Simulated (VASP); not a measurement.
# PbC (Cmmm) in VASP: relaxation of cell and atoms with PBE

Aim: the relaxation of cell and atoms of PbC with PBE.

All numbers are computed with VASP 6.6.1; they aren't measurements. Logs are shortened: lines on timing, memory, paths and dates and some standing lists are left out, and cuts for length are marked.

### 1 The cell of the first run

It takes space group Cmmm (No. 65, orthorhombic). The conventional cell has a = 5.025 Å, b = 5.396 Å, c = 3.512 Å, α = 90.00°, β = 90.00°, γ = 90.00°. Pb (site symmetry mmm) has 4 C at 2.51 to 2.70 Å within 3.3 Å. Within 3.3 Å of C (site symmetry mmm) lie 4 Pb at 2.51 to 2.70 Å.

The cell was generated, and may not be a known phase.

### 2 Relaxation of cell and atoms, PBE

Contents of INCAR:

```
SYSTEM = PbC
PREC = Accurate
ENCUT = 600
EDIFF = 1E-7
ISMEAR = 0
SIGMA = 0.2
LREAL = .False.
LASPH = .True.
NELM = 120
ALGO = Normal
ISIF = 3
LWAVE = .False.
LCHARG = .False.
GGA = PE
IBRION = 2
NSW = 36
EDIFFG = -0.08
GGA_COMPAT = .False.
NELMIN = 4
```

Contents of KPOINTS:

```
Automatic mesh
0
Gamma
  5 5 6
  0 0 0
```

Contents of POSCAR:

```
PbC
1.0
    2.5123397200     -2.6977838300      0.0000000000
    2.5123397200      2.6977838300      0.0000000000
    0.0000000000      0.0000000000      3.5116494200
Pb C
1 1
Direct
    0.0000000000      0.0000000000      0.0000000000
    0.5000000000      0.5000000000      0.0000000000
```

Potentials or basis: VASP PAW PBE potentials, release 64 (Pb_d, C).

Started as:

```bash
> cat potpaw_PBE.64/Pb_d/POTCAR potpaw_PBE.64/C/POTCAR > POTCAR
> mpirun -np 1 vasp_std > vasp.out
```

OUTCAR:

```text
SYSTEM = PbC
   PREC = Accurate
   ENCUT = 600
   EDIFF = 1E-7
   ISMEAR = 0
   LREAL = .False.
   LASPH = .True.
   NELM = 120
   ISIF = 3
   GGA = PE
   IBRION = 2
   NSW = 36
   EDIFFG = -0.08
   NELMIN = 4

 ion  position               nearest neighbor table
   1  0.000  0.000  0.000-   2 2.51   2 2.51   2 2.70   2 2.70
   2  0.500  0.500  0.000-   1 2.51   1 2.51   1 2.70   1 2.70

  LATTYP: Found a base centered orthorhombic cell.
 ALAT       =     5.0246794400
 B/A-ratio  =     1.0738133098
 C/A-ratio  =     0.6988802892

  Lattice vectors:

 A1 = (   2.5123397200,  -2.6977838300,   0.0000000000)
 A2 = (   2.5123397200,   2.6977838300,   0.0000000000)
 A3 = (   0.0000000000,   0.0000000000,   3.5116494200)

Analysis of symmetry for initial positions (statically):
=====================================================================
 Subroutine PRICEL returns:
 Original cell was already a primitive cell.

 Routine SETGRP: Setting up the symmetry group for a
 base centered orthorhombic supercell.

 Subroutine GETGRP returns: Found  8 space group operations
 (whereof  8 operations were pure point group operations)
 out of a pool of  8 trial point group operations.

The static configuration has the point symmetry D_2h.

Analysis of symmetry for dynamics (positions and initial velocities):
=====================================================================
 Subroutine PRICEL returns:
 Original cell was already a primitive cell.

 Routine SETGRP: Setting up the symmetry group for a
 base centered orthorhombic supercell.

 Subroutine GETGRP returns: Found  8 space group operations
 (whereof  8 operations were pure point group operations)
 out of a pool of  8 trial point group operations.

The dynamic configuration has the point symmetry D_2h.

 Subroutine INISYM returns: Found  8 space group operations
 (whereof  8 operations are pure point group operations),
 and found     1 'primitive' translations

----------------------------------------------------------------------------------------

                                     Primitive cell

  volume of cell :      47.6022

  direct lattice vectors                    reciprocal lattice vectors
     2.512339720 -2.697783830  0.000000000     0.199017671 -0.185337311  0.000000000
     2.512339720  2.697783830  0.000000000     0.199017671  0.185337311  0.000000000
     0.000000000  0.000000000  3.511649420     0.000000000  0.000000000  0.284766467

  length of vectors
     3.686446590  3.686446590  3.511649420     0.271952114  0.271952114  0.284766467

  position of ions in fractional coordinates (direct lattice)
     0.000000000  0.000000000  0.000000000
     0.500000000  0.500000000  0.000000000

  ion indices of the primitive-cell ions
   primitive index   ion index
                 1           1
                 2           2

----------------------------------------------------------------------------------------

 KPOINTS: Automatic mesh

Automatic generation of k-mesh.
 Grid dimensions read from file:
 generate k-points for:    5    5    6

 Generating k-lattice:

  Cartesian coordinates                     Fractional coordinates (reciprocal lattice)
     0.039803534 -0.037067462  0.000000000     0.200000000  0.000000000  0.000000000
     0.039803534  0.037067462  0.000000000     0.000000000  0.200000000  0.000000000
     0.000000000  0.000000000  0.047461078     0.000000000  0.000000000  0.166666667

  Length of vectors
     0.054390423  0.054390423  0.047461078

  Shift w.r.t. Gamma in fractional coordinates (k-lattice)
     0.000000000  0.000000000  0.000000000

 Subroutine IBZKPT returns following result:
 ===========================================

 Found     36 irreducible k-points:

 Following reciprocal coordinates:
            Coordinates               Weight
  0.000000  0.000000  0.000000      1.000000
  0.200000  0.000000  0.000000      4.000000
  0.400000  0.000000  0.000000      4.000000
  0.200000  0.200000  0.000000      2.000000
  0.400000  0.200000  0.000000      4.000000
 -0.400000  0.200000  0.000000      4.000000
[... 16 lines left out ...]
  0.400000  0.200000  0.333333      8.000000
 -0.400000  0.200000  0.333333      8.000000
 [... further k-points ...]
   k-points           NKPTS =     36   k-points in BZ     NKDIM =     36   number of bands    NBANDS=     13
   number of dos      NEDOS =    301   number of ions     NIONS =      2
   total plane-waves  NPLWV =  25200
   dimension x,y,z NGX =    30 NGY =   30 NGZ =   28
   dimension x,y,z NGXF=    60 NGYF=   60 NGZF=   56
   ions per type =               1   1
   NGX,Y,Z   is equivalent  to a cutoff of  13.53, 13.53, 13.26 a.u.
   NGXF,Y,Z  is equivalent  to a cutoff of  27.06, 27.06, 26.51 a.u.
 SYSTEM =  PbC
   PREC   = accura    normal or accurate (medium, high low for compatibility)
   ISTART =      0    job   : 0-new  1-cont  2-samecut
   ICHARG =      2    charge: 1-file 2-atom 10-const
   ISPIN  =      1    spin polarized calculation?
   LNONCOLLINEAR =      F non collinear calculations
   LSORBIT =      F    spin-orbit coupling
   LASPH  =      T    aspherical Exc in radial PAW
   ENCUT  =  600.0 eV  44.10 Ry    6.64 a.u.   7.36  7.36  7.01*2*pi/ulx,y,z
   NELM   =    120;   NELMIN=  4; NELMDL= -5     # of ELM steps
   EDIFF  = 0.1E-06   stopping-criterion for ELM
   LREAL  =      F    real-space projection
   EDIFFG = -.8E-01   stopping-criterion for IOM
   NSW    =     36    number of steps for IOM
   IBRION =      2    ionic relax: 0-MD 1-quasi-New 2-CG
   NFREE  =      1    steps in history (QN), initial steepest desc. (CG)
   ISIF   =      3    stress and relaxation
   ISYM   =      2    0-nonsym 1-usesym 2-fastsym
   POTIM  = 0.5000    time-step for ionic-motion
   TEBEG  =    0.0;   TEEND  =   0.0 temperature during run
   PSTRESS=    0.0 pullay stress
   NELECT =      18.0000    total number of electrons
   NUPDOWN=      -1.0000    fix difference up-down
   EMIN   =  10.00;   EMAX   =-10.00  energy-range for DOS
   EFERMI =   0.00;   METHOD = LEGACY
   ISMEAR =     0;   SIGMA  =   0.20  broadening in eV -4-tet -1-fermi 0-gaus
   EFERMI_NEDOS =   21; number of points for ismear=-14 and -15
   IALGO  =     38    algorithm
   IMIX   =      4    mixing-type and parameters
     AMIX     =   0.40;   BMIX     =  1.00
     AMIX_MAG =   1.60;   BMIX_MAG =  1.00
  volume/ion in A,a.u.               =      23.80       160.62
  Fermi-wavevector in a.u.,A,eV,Ry     =   1.183832  2.237118 19.068000  1.401458
  Thomas-Fermi vector in A             =   2.320059
   LORBIT       =      0    0 simple, 1 ext, 2 COOP (PROOUT), +10 PAW based schemes
   GGA     = PE    functional components
   LHFCALC =     F    Hartree Fock is set to
   AEXX    =    0.0000 exact exchange contribution
   IVDW    =     0    specifies the selected vdW correction
   LEPSILON=     F    determine dielectric tensor
   LRPA    =     F    only Hartree local field effects (RPA)
 conjugate gradient relaxation of ions
 non-spin polarized calculation
 Gauss-broadening in eV      SIGMA  =   0.20
  energy-cutoff  :      600.00
  volume of cell :       47.60
 maximum number of plane-waves:      1604
 NGX is ok and might be reduce to    30
   NGX = 15   NGY = 15   NGZ = 15

--------------------------------------- Ionic step        1  -------------------------------------------

 number of electron      17.9999999 magnetization

 Free energy of the ion-electron system (eV)
  ---------------------------------------------------
  ext. energy  EPLUGINS =         0.00000000
  ---------------------------------------------------
  free energy    TOTEN  =        -8.05541801 eV

  energy without entropy =       -8.01123687  energy(sigma->0) =       -8.03332744

------------------------ aborting loop because EDIFF is reached ----------------------------------------

  FORCE on cell =-STRESS in cart. coord.  units (eV):
  Direction    XX          YY          ZZ          XY          YZ          ZX
  --------------------------------------------------------------------------------------
  -------------------------------------------------------------------------------------
  Total       -2.9229455     -2.4661344     -1.0748045      0.0000000      0.0000000      0.0000000
  in kB      -98.3795069    -83.0043143    -36.1754060      0.0000000      0.0000000      0.0000000
  external PRESSURE =     -72.5197424 kB  Pullay stress =       0.0000000 kB
[... 89 lines left out ...]
  FREE ENERGIE OF THE ION-ELECTRON SYSTEM (eV)
  ---------------------------------------------------
  free  energy   TOTEN  =        -8.2715040433 eV

  energy  without entropy=       -8.2335305098  energy(sigma->0) =       -8.25251728

 E-fermi :   6.1673     XC(G=0): -10.1568

 val. band max:        6.1630730445   @ k =  -0.4000   0.4000   0.5000
 cond. band min:       6.2287928169   @ k =   0.4000   0.4000   0.1667
 fundamental gap:      0.0657197724
 Fermi energy:         6.1673312746

 k-point     1 :       0.0000    0.0000    0.0000
  band No.  band energies     occupation
      1     -11.4021      2.00000
      2     -11.1659      2.00000
      3     -10.8105      2.00000
      4     -10.8084      2.00000
      5     -10.7917      2.00000
      6      -7.3806      2.00000
      7       3.4903      2.00000
      8       3.9714      2.00000
      9       4.1553      2.00000
     10       5.0266      2.00000
     11      11.9365      0.00000
     12      13.4253      0.00000
     13      13.9181      0.00000
[... 354 lines left out ...]
  band No.  band energies     occupation
      1     -11.1636      2.00000
      2     -11.0239      2.00000
      3     -10.9881      2.00000
      4     -10.8930      2.00000
      5     -10.7603      2.00000
      6      -4.3395      2.00000
      7      -1.7019      2.00000
      8       3.8755      2.00000
      9       4.6323      2.00000
     10       6.5641      0.00503
     11       7.5870      0.00000
     12      12.3198      0.00000
     13      13.9575      0.00000

 [... further k-points ...]

 E-fermi :   4.7809     XC(G=0):  -9.2535

 val. band max:        4.7339063269   @ k =  -0.4000   0.4000   0.1667
 cond. band min:       4.8973714828   @ k =   0.4000   0.4000   0.0000
 fundamental gap:      0.1634651559
 Fermi energy:         4.7809072220

 k-point     1 :       0.0000    0.0000    0.0000
  band No.  band energies     occupation
      1     -12.7863      2.00000
      2     -12.5750      2.00000
      3     -12.2685      2.00000
      4     -12.2647      2.00000
      5     -12.1999      2.00000
      6      -8.4519      2.00000
      7       2.5058      2.00000
      8       2.6233      2.00000
      9       2.6584      2.00000
     10       3.0286      2.00000
     11       8.8316      0.00000
     12      10.5366      0.00000
     13      12.9885      0.00000
[... 354 lines left out ...]
  band No.  band energies     occupation
      1     -12.5784      2.00000
      2     -12.4866      2.00000
      3     -12.4030      2.00000
      4     -12.3102      2.00000
      5     -12.1857      2.00000
      6      -5.7564      2.00000
      7      -3.2124      2.00000
      8       2.4592      2.00000
      9       3.5909      2.00000
     10       5.6036      0.00000
     11       6.1730      0.00000
     12      10.8944      0.00000
     13      12.4804      0.00000

 [... further k-points ...]

[... ionic steps 4 to 13 ...]

--------------------------------------- Ionic step       14  -------------------------------------------

 number of electron      17.9999998 magnetization

------------------------ aborting loop because EDIFF is reached ----------------------------------------
[... 67 lines left out ...]
--------------------------------------- Ionic step       16  -------------------------------------------

 number of electron      17.9999992 magnetization

 Free energy of the ion-electron system (eV)
  ---------------------------------------------------
  ext. energy  EPLUGINS =         0.00000000
  ---------------------------------------------------
  free energy    TOTEN  =        -8.47928751 eV

  energy without entropy =       -8.46942962  energy(sigma->0) =       -8.47435857

 E-fermi :   3.6879     XC(G=0):  -8.5543

 val. band max:        3.6455795861   @ k =  -0.4000   0.4000   0.1667
 cond. band min:       3.7561652051   @ k =   0.4000   0.4000   0.0000
 fundamental gap:      0.1105856190
 Fermi energy:         3.6879324594

 k-point     1 :       0.0000    0.0000    0.0000
  band No.  band energies     occupation
      1     -13.7280      2.00000
      2     -13.5245      2.00000
      3     -13.2031      2.00000
      4     -13.2028      2.00000
      5     -13.1308      2.00000
      6      -9.3510      2.00000
      7       1.1180      2.00000
      8       1.7836      2.00000
      9       1.8920      2.00000
     10       1.9326      2.00000
     11       7.1645      0.00000
     12       8.9710      0.00000
     13      12.3184      0.00000
[... 354 lines left out ...]
  band No.  band energies     occupation
      1     -13.5385      2.00000
      2     -13.4300      2.00000
      3     -13.3368      2.00000
      4     -13.2405      2.00000
      5     -13.1190      2.00000
      6      -6.8158      2.00000
      7      -4.0872      2.00000
      8       1.5840      2.00000
      9       2.7503      2.00000
     10       4.8280      0.00000
     11       5.2005      0.00000
     12       9.8138      0.00000
     13      11.3746      0.00000

 [... further k-points ...]

------------------------ aborting loop because EDIFF is reached ----------------------------------------

  FORCE on cell =-STRESS in cart. coord.  units (eV):
  Direction    XX          YY          ZZ          XY          YZ          ZX
  --------------------------------------------------------------------------------------
  -------------------------------------------------------------------------------------
  Total       -0.1040128      0.0832641     -0.1218771     -0.0000000      0.0000000      0.0000000
  in kB       -3.2206661      2.5782010     -3.7738200     -0.0000000      0.0000000      0.0000000
  external PRESSURE =      -1.4720951 kB  Pullay stress =       0.0000000 kB
[... 17 lines left out ...]
  FREE ENERGIE OF THE ION-ELECTRON SYSTEM (eV)
  ---------------------------------------------------
  free  energy   TOTEN  =        -8.4792875133 eV

  energy  without entropy=       -8.4694296238  energy(sigma->0) =       -8.47435857

 reached required accuracy - stopping structural energy minimisation
```

Run time: 4.9 min. Hardware: 1 thread of Intel Xeon 8481C, shared host; peak memory 0.19 GiB.

What came out:

| Item | Value |
| --- | --- |
| Free energy | -8.4793 eV |
| Relaxed volume | 25.87 Å³/atom |
| Relaxed cell | a = 3.334 Å, b = 3.334 Å, c = 4.655 Å, α = 90.00°, β = 90.00°, γ = 89.81° |
| Space group after relaxing (to 0.1 Å) | P4/mmm (No. 123) |
| Energy gained by relaxing | 211.9 meV/atom |
| Ionic steps | 16 |
| Pressure after relaxing | -0.1 GPa |
| Band gap on the k mesh | zero (bands 9 and 10 overlap by 2.20 eV) |

Stress tensor (GPa, compression positive):
```
-0.32  0.00  0.00
 0.00  0.26  0.00
 0.00  0.00 -0.38
```

Step by step:
```
step  energy change (eV)  largest force (eV/Å)  pressure (GPa)  volume (Å³)
   1              0.0000                0.0000           -7.25        47.60
   2             -0.2160                0.0000           -0.22        40.54
   3             -0.2161                0.0000            0.05        40.38
   4             -0.2468                0.0000            0.25        39.76
   5             -0.2130                0.0000            5.41        38.15
   6             -0.2624                0.0000            0.60        39.37
   7             -0.2627                0.0000            2.37        38.77
   8             -0.2678                0.0000            1.26        39.09
   9             -0.2861                0.0000            1.19        39.92
  10             -0.2981                0.0000            1.77        41.51
  11             -0.3074                0.0000            1.53        41.98
  12             -0.3359                0.0000            0.93        43.40
  13             -0.3858                0.0000           -0.09        46.26
  14             -0.4182                0.0000           -1.28        52.01
  15             -0.4233                0.0000            0.23        51.66
  16             -0.4239                0.0000           -0.15        51.74
```

Final structure:
```yaml
crystal:
  lattice:
    - [2.36139, -2.35356, 0.00000]
    - [2.36139, 2.35356, 0.00000]
    - [0.00000, 0.00000, 4.65510]
  atoms:
    - { symbol: Pb, position: [0.00000, 0.00000, 0.00000] }
    - { symbol: C, position: [0.50000, 0.50000, 0.00000] }
```

Levels at points of the mesh, in eV from the Fermi level:
```tsv
k point	band 6	band 7	band 8	band 9	band 10	band 11	band 12	band 13
(0.00, 0.00, 0.00)	-13.04	-2.57	-1.90	-1.80	-1.76	3.48	5.28	8.63
(0.00, 0.00, 0.50)	-12.93	-3.72	-1.77	-1.73	-1.67	3.51	9.05	9.74
```

Caveat: a cell axis changed by over 15 % at a fixed basis, so the end point is rough; spin-orbit coupling is left out, which moves the levels of the heavy elements.

The gap in the log of VASP goes by the Fermi energy; the results here count the filled bands.